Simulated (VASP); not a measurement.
# KCl (P6_3/mmc) in VASP: settings compared

The runs below take KCl through single point, with PBE+D3(BJ), PBE, PBEsol.

Program: VASP 6.6.1. These are calculated values, not measurements. Logs are shortened: lines on timing, memory, paths and dates and some standing lists are left out, and cuts for length are marked.

## (1) The cell of the first run

The structure is hexagonal, space group P6_3/mmc (No. 194). Conventional cell: a = 4.340 Å, b = 4.340 Å, c = 7.636 Å, α = 90.00°, β = 90.00°, γ = 120.00°. K (site symmetry -3m) has 6 Cl at 3.15 Å and 2 K at 3.82 Å within 4.1 Å. Cl (site symmetry -6m2) has 6 K at 3.15 Å within 4.1 Å.

## (2) Single point, PBE+D3(BJ)

Input file INCAR:

```
PREC = Accurate
ENCUT = 500
EDIFF = 1E-6
ISMEAR = 0
SIGMA = 0.01
LREAL = False
LASPH = True
NELM = 120
ALGO = Normal
ISIF = 2
LWAVE = False
LCHARG = True
GGA = PE
IVDW = 12
LELF = True
LVHAR = True
NBANDS = 24
GGA_COMPAT = False
```

Input file KPOINTS:

```
Automatic mesh
0
Gamma
  6 6 2
```

Input file POSCAR:

```
KCl
1.0
    4.3400788661      0.0000000000      0.0000000000
   -2.1700394331      3.7586185525      0.0000000000
    0.0000000000      0.0000000000      7.6359739997
K Cl
2 2
Direct
    0.0000000000      0.0000000000      0.0000000000
    0.0000000000      0.0000000000      0.5000000000
    0.3333333333      0.6666666667      0.2500000000
    0.6666666667      0.3333333333      0.7500000000
```

Potentials or basis: VASP PAW PBE potentials, release 64 (K_sv, Cl).

The run is started by

```bash
cat potpaw_PBE.64/K_sv/POTCAR potpaw_PBE.64/Cl/POTCAR > POTCAR
mpirun -np 1 vasp_std > vasp.out
```

OUTCAR:

```text
PREC = Accurate
   ENCUT = 500
   EDIFF = 1E-6
   ISMEAR = 0
   LREAL = False
   LASPH = True
   NELM = 120
   ISIF = 2
   GGA = PE
   IVDW = 12
 IVDW          = 12

 ion  position               nearest neighbor table
   1  0.000  0.000  0.000-   3 3.15   4 3.15   4 3.15   3 3.15   4 3.15   3 3.15
   2  0.000  0.000  0.500-   3 3.15   4 3.15   4 3.15   3 3.15   4 3.15   3 3.15
   3  0.333  0.667  0.250-   1 3.15   2 3.15   1 3.15   2 3.15   1 3.15   2 3.15
   4  0.667  0.333  0.750-   1 3.15   2 3.15   1 3.15   2 3.15   1 3.15   2 3.15

  LATTYP: Found a hexagonal cell.
 ALAT       =     4.3400788661
 C/A-ratio  =     1.7594090419

  Lattice vectors:

 A1 = (   4.3400788661,   0.0000000000,   0.0000000000)
 A2 = (  -2.1700394331,   3.7586185525,   0.0000000000)
 A3 = (   0.0000000000,   0.0000000000,   7.6359739997)

Analysis of symmetry for initial positions (statically):
=====================================================================
 Subroutine PRICEL returns:
 Original cell was already a primitive cell.

 Routine SETGRP: Setting up the symmetry group for a
 hexagonal supercell.

 Subroutine GETGRP returns: Found 24 space group operations
 (whereof 12 operations were pure point group operations)
 out of a pool of 24 trial point group operations.

The static configuration has the point symmetry D_3d.
 The point group associated with its full space group is D_6h.

Analysis of symmetry for dynamics (positions and initial velocities):
=====================================================================
 Subroutine PRICEL returns:
 Original cell was already a primitive cell.

 Routine SETGRP: Setting up the symmetry group for a
 hexagonal supercell.

 Subroutine GETGRP returns: Found 24 space group operations
 (whereof 12 operations were pure point group operations)
 out of a pool of 24 trial point group operations.

The dynamic configuration has the point symmetry D_3d.
 The point group associated with its full space group is D_6h.

 Subroutine INISYM returns: Found 24 space group operations
 (whereof 12 operations are pure point group operations),
 and found     1 'primitive' translations

----------------------------------------------------------------------------------------

                                     Primitive cell

  volume of cell :     124.5634

  direct lattice vectors                    reciprocal lattice vectors
     4.340078866  0.000000000  0.000000000     0.230410560  0.133027599  0.000000000
    -2.170039433  3.758618553  0.000000000     0.000000000  0.266055197  0.000000000
     0.000000000  0.000000000  7.635974000     0.000000000  0.000000000  0.130959063

  length of vectors
     4.340078866  4.340078866  7.635974000     0.266055197  0.266055197  0.130959063

  position of ions in fractional coordinates (direct lattice)
     0.000000000  0.000000000  0.000000000
     0.000000000  0.000000000  0.500000000
     0.333333333  0.666666667  0.250000000
     0.666666667  0.333333333  0.750000000

  ion indices of the primitive-cell ions
   primitive index   ion index
                 1           1
                 2           2
                 3           3
                 4           4

----------------------------------------------------------------------------------------

 KPOINTS: Automatic mesh

Automatic generation of k-mesh.
 Grid dimensions read from file:
 generate k-points for:    6    6    2

 Generating k-lattice:

  Cartesian coordinates                     Fractional coordinates (reciprocal lattice)
     0.038401760  0.022171266  0.000000000     0.166666667 -0.000000000  0.000000000
     0.000000000  0.044342533  0.000000000     0.000000000  0.166666667  0.000000000
     0.000000000  0.000000000  0.065479531     0.000000000  0.000000000  0.500000000

  Length of vectors
     0.044342533  0.044342533  0.065479531

  Shift w.r.t. Gamma in fractional coordinates (k-lattice)
     0.000000000  0.000000000  0.000000000

 Subroutine IBZKPT returns following result:
 ===========================================

 Found     14 irreducible k-points:

 Following reciprocal coordinates:
            Coordinates               Weight
  0.000000  0.000000  0.000000      1.000000
  0.166667  0.000000  0.000000      6.000000
  0.333333  0.000000  0.000000      6.000000
  0.500000  0.000000  0.000000      3.000000
  0.166667  0.166667  0.000000      6.000000
  0.333333  0.166667  0.000000     12.000000
  0.333333  0.333333  0.000000      2.000000
  0.000000  0.000000  0.500000      1.000000
  0.166667  0.000000  0.500000      6.000000
  0.333333  0.000000  0.500000      6.000000
  0.500000  0.000000  0.500000      3.000000
  0.166667  0.166667  0.500000      6.000000
  0.333333  0.166667  0.500000     12.000000
  0.333333  0.333333  0.500000      2.000000
   k-points           NKPTS =     14   k-points in BZ     NKDIM =     14   number of bands    NBANDS=     24
   number of dos      NEDOS =    301   number of ions     NIONS =      4
   total plane-waves  NPLWV =  57344
   dimension x,y,z NGX =    32 NGY =   32 NGZ =   56
   dimension x,y,z NGXF=    64 NGYF=   64 NGZF=  112
   ions per type =               2   2
   NGX,Y,Z   is equivalent  to a cutoff of  12.26, 12.26, 12.19 a.u.
   NGXF,Y,Z  is equivalent  to a cutoff of  24.52, 24.52, 24.38 a.u.
 SYSTEM =  unknown system
   PREC   = accura    normal or accurate (medium, high low for compatibility)
   ISTART =      0    job   : 0-new  1-cont  2-samecut
   ICHARG =      2    charge: 1-file 2-atom 10-const
   ISPIN  =      1    spin polarized calculation?
   LNONCOLLINEAR =      F non collinear calculations
   LSORBIT =      F    spin-orbit coupling
   LASPH  =      T    aspherical Exc in radial PAW
   ENCUT  =  500.0 eV  36.75 Ry    6.06 a.u.   7.91  7.91 13.92*2*pi/ulx,y,z
   NELM   =    120;   NELMIN=  2; NELMDL= -5     # of ELM steps
   EDIFF  = 0.1E-05   stopping-criterion for ELM
   LREAL  =      F    real-space projection
   EDIFFG = 0.1E-04   stopping-criterion for IOM
   NSW    =      0    number of steps for IOM
   IBRION =     -1    ionic relax: 0-MD 1-quasi-New 2-CG
   NFREE  =      0    steps in history (QN), initial steepest desc. (CG)
   ISIF   =      2    stress and relaxation
   ISYM   =      2    0-nonsym 1-usesym 2-fastsym
   POTIM  = 0.5000    time-step for ionic-motion
   TEBEG  =    0.0;   TEEND  =   0.0 temperature during run
   PSTRESS=    0.0 pullay stress
   NELECT =      32.0000    total number of electrons
   NUPDOWN=      -1.0000    fix difference up-down
   EMIN   =  10.00;   EMAX   =-10.00  energy-range for DOS
   EFERMI =   0.00;   METHOD = LEGACY
   ISMEAR =     0;   SIGMA  =   0.01  broadening in eV -4-tet -1-fermi 0-gaus
   EFERMI_NEDOS =   21; number of points for ismear=-14 and -15
   IALGO  =     38    algorithm
   IMIX   =      4    mixing-type and parameters
     AMIX     =   0.40;   BMIX     =  1.00
     AMIX_MAG =   1.60;   BMIX_MAG =  1.00
  volume/ion in A,a.u.               =      31.14       210.15
  Fermi-wavevector in a.u.,A,eV,Ry     =   1.040706  1.966649 14.736048  1.083069
  Thomas-Fermi vector in A             =   2.175294
   LORBIT       =      0    0 simple, 1 ext, 2 COOP (PROOUT), +10 PAW based schemes
   GGA     = PE    functional components
   LHFCALC =     F    Hartree Fock is set to
   AEXX    =    0.0000 exact exchange contribution
   IVDW    =    12    specifies the selected vdW correction
   LEPSILON=     F    determine dielectric tensor
   LRPA    =     F    only Hartree local field effects (RPA)
 non-spin polarized calculation
 Gauss-broadening in eV      SIGMA  =   0.01
  energy-cutoff  :      500.00
  volume of cell :      124.56
 maximum number of plane-waves:      3198
 NGX is ok and might be reduce to    32

 number of electron      32.0000002 magnetization

 Free energy of the ion-electron system (eV)
  ---------------------------------------------------
  ext. energy  EPLUGINS =         0.00000000
  ---------------------------------------------------
  free energy    TOTEN  =       -13.49257640 eV

  energy without entropy =      -13.49257640  energy(sigma->0) =      -13.49257640

 E-fermi :  -1.7074     XC(G=0):  -7.5383

 val. band max:       -1.7698131402   @ k =   0.0000   0.0000   0.0000
 cond. band min:       3.3544300122   @ k =   0.0000   0.0000   0.0000
 fundamental gap:      5.1242431523
 Fermi energy:        -1.7074051984

 k-point     1 :       0.0000    0.0000    0.0000
  band No.  band energies     occupation
      1     -29.1384      2.00000
      2     -29.1172      2.00000
      3     -14.1982      2.00000
      4     -13.9437      2.00000
      5     -12.5997      2.00000
      6     -12.5997      2.00000
[... 16 lines left out ...]
     23       7.0487      0.00000
     24       7.0487      0.00000

 k-point     2 :       0.1667    0.0000    0.0000
  band No.  band energies     occupation
      1     -29.1359      2.00000
      2     -29.1152      2.00000
      3     -14.1334      2.00000
      4     -13.9855      2.00000
      5     -12.6090      2.00000
      6     -12.5986      2.00000
[... 16 lines left out ...]
     23       7.3519      0.00000
     24       7.4008      0.00000

 k-point     3 :       0.3333    0.0000    0.0000
  band No.  band energies     occupation
      1     -29.1311      2.00000
      2     -29.1111      2.00000
      3     -14.0965      2.00000
      4     -13.9401      2.00000
      5     -12.6705      2.00000
      6     -12.6671      2.00000
[... 16 lines left out ...]
     23       8.1595      0.00000
     24       8.1988      0.00000

 k-point     4 :       0.5000    0.0000    0.0000
  band No.  band energies     occupation
      1     -29.1286      2.00000
      2     -29.1090      2.00000
      3     -14.1294      2.00000
      4     -13.8401      2.00000
      5     -12.7858      2.00000
      6     -12.7007      2.00000
[... 16 lines left out ...]
     23       8.6083      0.00000
     24       8.8634      0.00000

 k-point     5 :       0.1667    0.1667    0.0000
  band No.  band energies     occupation
      1     -29.1323      2.00000
      2     -29.1121      2.00000
      3     -14.0350      2.00000
      4     -14.0313      2.00000
      5     -12.6643      2.00000
      6     -12.6433      2.00000
[... 16 lines left out ...]
     23       7.8855      0.00000
     24       7.9780      0.00000

 k-point     6 :       0.3333    0.1667    0.0000
  band No.  band energies     occupation
      1     -29.1286      2.00000
      2     -29.1090      2.00000
      3     -14.0782      2.00000
      4     -13.9116      2.00000
      5     -12.7655      2.00000
      6     -12.6825      2.00000
[... 16 lines left out ...]
     23       8.3910      0.00000
     24       8.5581      0.00000

 k-point     7 :       0.3333    0.3333    0.0000
  band No.  band energies     occupation
      1     -29.1274      2.00000
      2     -29.1080      2.00000
      3     -13.9880      2.00000
      4     -13.9880      2.00000
      5     -12.7866      2.00000
      6     -12.6569      2.00000
[... 16 lines left out ...]
     23       8.2413      0.00000
     24       8.2413      0.00000

 k-point     8 :       0.0000    0.0000    0.5000
  band No.  band energies     occupation
      1     -29.1278      2.00000
      2     -29.1278      2.00000
      3     -14.0755      2.00000
      4     -14.0755      2.00000
      5     -12.5818      2.00000
      6     -12.5818      2.00000
[... 16 lines left out ...]
     23       7.3584      0.00000
     24       7.3584      0.00000

 k-point     9 :       0.1667    0.0000    0.5000
  band No.  band energies     occupation
      1     -29.1256      2.00000
      2     -29.1256      2.00000
      3     -14.0557      2.00000
      4     -14.0557      2.00000
      5     -12.6294      2.00000
      6     -12.6294      2.00000
[... 16 lines left out ...]
     23       7.5884      0.00000
     24       7.5884      0.00000

 k-point    10 :       0.3333    0.0000    0.5000
  band No.  band energies     occupation
      1     -29.1211      2.00000
      2     -29.1211      2.00000
      3     -14.0180      2.00000
      4     -14.0180      2.00000
      5     -12.6693      2.00000
      6     -12.6693      2.00000
[... 16 lines left out ...]
     23       8.2013      0.00000
     24       8.2013      0.00000

 k-point    11 :       0.5000    0.0000    0.5000
  band No.  band energies     occupation
      1     -29.1188      2.00000
      2     -29.1188      2.00000
      3     -14.0004      2.00000
      4     -14.0004      2.00000
      5     -12.6647      2.00000
      6     -12.6647      2.00000
[... 16 lines left out ...]
     23       8.6742      0.00000
     24       8.6742      0.00000

 k-point    12 :       0.1667    0.1667    0.5000
  band No.  band energies     occupation
      1     -29.1222      2.00000
      2     -29.1222      2.00000
      3     -14.0266      2.00000
      4     -14.0266      2.00000
      5     -12.6617      2.00000
      6     -12.6617      2.00000
[... 16 lines left out ...]
     23       8.3668      0.00000
     24       8.3669      0.00000

 k-point    13 :       0.3333    0.1667    0.5000
  band No.  band energies     occupation
      1     -29.1188      2.00000
      2     -29.1188      2.00000
      3     -13.9976      2.00000
      4     -13.9976      2.00000
      5     -12.6671      2.00000
      6     -12.6671      2.00000
[... 16 lines left out ...]
     23       8.4783      0.00000
     24       8.4783      0.00000

 k-point    14 :       0.3333    0.3333    0.5000
  band No.  band energies     occupation
      1     -29.1177      2.00000
      2     -29.1177      2.00000
      3     -13.9856      2.00000
      4     -13.9856      2.00000
      5     -12.6845      2.00000
      6     -12.6845      2.00000
[... 16 lines left out ...]
     23       8.1446      0.00000
     24       8.1507      0.00000

------------------------ aborting loop because EDIFF is reached ----------------------------------------

 Edisp (eV)   -0.77490

 E8    (eV) :    -0.3512

  FORCE on cell =-STRESS in cart. coord.  units (eV):
  Direction    XX          YY          ZZ          XY          YZ          ZX
  --------------------------------------------------------------------------------------
  -------------------------------------------------------------------------------------
  Total      -0.19503    -0.19503    -0.12875     0.00000     0.00000     0.00000
  in kB      -2.50849    -2.50849    -1.65601     0.00000     0.00000     0.00000
  external pressure =       -2.22 kB  Pullay stress =        0.00 kB

 VOLUME and BASIS-vectors are now :
 -----------------------------------------------------------------------------
  energy-cutoff  :      500.00
  volume of cell :      124.56
      direct lattice vectors                 reciprocal lattice vectors
     4.340078866  0.000000000  0.000000000     0.230410560  0.133027599  0.000000000
    -2.170039433  3.758618553  0.000000000     0.000000000  0.266055197  0.000000000
     0.000000000  0.000000000  7.635974000     0.000000000  0.000000000  0.130959063

 POSITION                                       TOTAL-FORCE (eV/Angst)
 -----------------------------------------------------------------------------------
      0.00000      0.00000      0.00000         0.000000      0.000000      0.000000
      0.00000      0.00000      3.81799         0.000000      0.000000      0.000000
     -0.00000      2.50575      1.90899        -0.000000      0.000000      0.000000
      2.17004      1.25287      5.72698         0.000000      0.000000     -0.000000
 -----------------------------------------------------------------------------------
    total drift:                                0.000000     -0.000000      0.000000

  FREE ENERGIE OF THE ION-ELECTRON SYSTEM (eV)
  ---------------------------------------------------
  free  energy   TOTEN  =       -14.2674750914 eV

  energy  without entropy=      -14.2674750914  energy(sigma->0) =      -14.26747509
```

Wall time 70 s (1 thread of Intel Xeon 8259CL, shared host); peak memory 0.24 GiB.

Results:

- Free energy: -14.2675 eV
- Pressure: -0.2 GPa
- Band gap on the k mesh: 5.12 eV
- Dispersion energy per atom: -0.194 eV

Stress tensor (GPa, compression positive):
```
-0.25  0.00  0.00
 0.00 -0.25  0.00
 0.00  0.00 -0.17
```

## (3) Single point, PBE

Input file INCAR:

```
SYSTEM = KCl
  PREC = Accurate
  ENCUT = 500
  EDIFF = 1E-6
  ISMEAR = 1
  SIGMA = 0.5
  LREAL = .False.
  LASPH = .True.
  NELM = 120
  ALGO = Normal
  ISIF = 2
  LWAVE = .False.
  LCHARG = .False.
  GGA = PE
  NBANDS = 24
  GGA_COMPAT = .False.
```

Input file KPOINTS:

```
Automatic mesh
0
Gamma
  6 6 2
  0 0 0
```

POSCAR is that of step 2.

Potentials or basis: VASP PAW PBE potentials, release 64 (K_sv, Cl).

The run is started by

```bash
cat potpaw_PBE.64/K_sv/POTCAR potpaw_PBE.64/Cl/POTCAR > POTCAR
mpirun -np 1 vasp_std > vasp.out
```

It took 64 s on 1 thread of Intel Xeon 8259CL, shared host; peak memory 0.23 GiB.

Results (log left out):

* Free energy: -13.3874 eV
* Pressure: 0.7 GPa
* Band gap on the k mesh: 5.14 eV

Stress tensor (GPa, compression positive):
```
0.56 0.00 0.00
0.00 0.56 0.00
0.00 0.00 0.92
```

Levels at points of the mesh, in eV from the valence-band top:
| k point | band 14 | band 15 | band 16 | band 17 | band 18 | band 19 |
| --- | --- | --- | --- | --- | --- | --- |
| (0.00, 0.00, 0.00) | -0.12 | 0.00 | 0.00 | 5.14 | 7.36 | 7.58 |
| (0.50, 0.00, 0.00) | -0.41 | -0.34 | -0.21 | 6.79 | 7.82 | 7.82 |
| (0.00, 0.00, 0.50) | -0.14 | -0.14 | -0.14 | 6.34 | 6.34 | 8.00 |
| (0.50, 0.00, 0.50) | -0.39 | -0.28 | -0.28 | 7.42 | 7.42 | 7.90 |

## (4) Single point, PBEsol

Input file INCAR:

```
  ALGO = Normal
  EDIFF = 1E-6
  ENCUT = 500
  GGA = PS
  GGA_COMPAT = F
  ISIF = 2
  ISMEAR = 0
  LASPH = T
  LCHARG = F
  LREAL = F
  LWAVE = F
  NBANDS = 24
  NELM = 120
  PREC = Accurate
  SIGMA = 0.01
```

Input file KPOINTS:

```
k-points
0
Gamma
  6 6 2
```

POSCAR is that of step 3.

The run is started by

```bash
cat potpaw_PBE.64/K_sv/POTCAR potpaw_PBE.64/Cl/POTCAR > POTCAR
mpirun -np 1 vasp_std > vasp.out
```

Wall time 63 s (1 thread of Intel Xeon 8259CL, shared host); peak memory 0.23 GiB.

It converged, with:

| Property | Result |
| --- | --- |
| Free energy | -13.9324 eV |
| Pressure | -0.3 GPa |
| Band gap on the k mesh | 4.97 eV |

Levels at points of the mesh, in eV from the valence-band top:
```tsv
k point	band 12	band 13	band 14	band 15	band 16	band 17	band 18	band 19	band 20	band 21
(0.00, 0.00, 0.00)	-0.28	-0.28	-0.15	0.00	0.00	4.97	7.22	7.41	8.48	8.56
(0.50, 0.00, 0.00)	-0.65	-0.56	-0.45	-0.35	-0.22	6.65	7.65	7.68	8.30	9.42
(0.00, 0.00, 0.50)	-0.71	-0.14	-0.14	-0.14	-0.14	6.17	6.17	7.86	7.86	9.06
(0.50, 0.00, 0.50)	-0.93	-0.43	-0.43	-0.29	-0.29	7.28	7.28	7.74	7.74	9.55
```

Caveat: the PAW data sets were made with another functional, which shifts forces and pressure a little.

## (5) Single point, PBE

Input file INCAR:

```
PREC = Accurate
ENCUT = 500
EDIFF = 1E-6
ISMEAR = 0
SIGMA = 0.2
LREAL = F
LASPH = T
NELM = 120
ALGO = Normal
ISIF = 2
LWAVE = F
LCHARG = T
GGA = PE
LELF = T
LVHAR = T
NBANDS = 24
GGA_COMPAT = F
```

Input file KPOINTS:

```
regular mesh
0
Gamma
  6 6 2
```

POSCAR is that of step 4.

The run is started by

```bash
cat potpaw_PBE.64/K_sv/POTCAR potpaw_PBE.64/Cl/POTCAR > POTCAR
mpirun -np 1 vasp_std > vasp.out
```

Run time: 64 s. Hardware: 1 thread of Intel Xeon 8259CL, shared host; peak memory 0.24 GiB.

Results (log left out):

| Quantity | Value |
| --- | --- |
| Free energy | -13.4926 eV |
| Pressure | 0.8 GPa |
| Band gap on the k mesh | 5.12 eV |

Levels at points of the mesh, in eV from the valence-band top:
```csv
k point,band 12,band 13,band 14,band 15,band 16,band 17,band 18,band 19,band 20,band 21
"(0.00, 0.00, 0.00)",-0.27,-0.27,-0.15,0.00,0.00,5.12,7.34,7.57,8.59,8.64
"(0.50, 0.00, 0.00)",-0.63,-0.54,-0.44,-0.34,-0.21,6.77,7.79,7.81,8.42,9.50
"(0.00, 0.00, 0.50)",-0.69,-0.14,-0.14,-0.14,-0.14,6.32,6.32,7.98,7.98,9.13
"(0.50, 0.00, 0.50)",-0.91,-0.42,-0.42,-0.28,-0.28,7.40,7.40,7.88,7.88,9.68
```

(Continued in part 2 of 2.)
